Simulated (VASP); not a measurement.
Set up this calculation in VASP 6.6.1, as the native input.

| Item | Value |
| --- | --- |
| Task | single point |
| Functional | PBEsol |
| Potentials or basis | VASP PAW PBE potentials, release 64 (Al, Ru_pv) |
| Cutoff | 520 eV |
| k mesh | 10 × 10 × 12 |
| Occupations | gaussian, width 0.1 eV |
| Spin | no spin polarisation |
| Dipole correction | no |
| Further INCAR settings | ALGO = Fast; EDIFF = 1e-06; NBANDS = 17 |

The structure of Al2Ru lies in POSCAR:

```
Al2Ru
1.0
   -1.5807629707      1.5969807111      4.2558240651
    1.5463810982     -1.5467208207      4.2245396220
    1.5614469953      1.5274048453     -4.2372475064
Al Ru
2 1
Direct
    0.6367552543      0.6869735162      0.0161113137
    0.3120922035      0.3647170365      0.0264437770
    0.0003896391     -0.0061878737      0.0201273540
```

These files were run (other wordings do the same):

INCAR

```
PREC = Accurate
ENCUT = 520
EDIFF = 1E-6
ISMEAR = 0
SIGMA = 0.1
LREAL = F
LASPH = T
NELM = 100
ALGO = Fast
ISIF = 2
LWAVE = F
LCHARG = F
GGA = PS
NBANDS = 17
```

KPOINTS

```
regular mesh
0
Gamma
  10 10 12
```

Potentials or basis: VASP PAW PBE potentials, release 64 (Al, Ru_pv).

Run with:

```sh
$ cat potpaw_PBE.64/Al/POTCAR potpaw_PBE.64/Ru_pv/POTCAR > POTCAR
$ mpirun -np 1 vasp_std > vasp.out
```

Results of the run:

```yaml
Pressure: -0.4 GPa
Largest_force: 1.066 eV/Å
Band_gap_on_the_k_mesh: zero (bands 10 and 11 overlap by 0.01 eV)
```

Caveat: the stress differs along the axes, from -5 to 2 GPa; the PAW data sets were made with another functional, which shifts forces and pressure a little.

It took 11 min on 1 thread of Intel(R) Xeon(R) Platinum 8259CL CPU @ 2.50GHz (Skylake/Cascade Lake), on a shared host, peak memory 0.53 GiB.
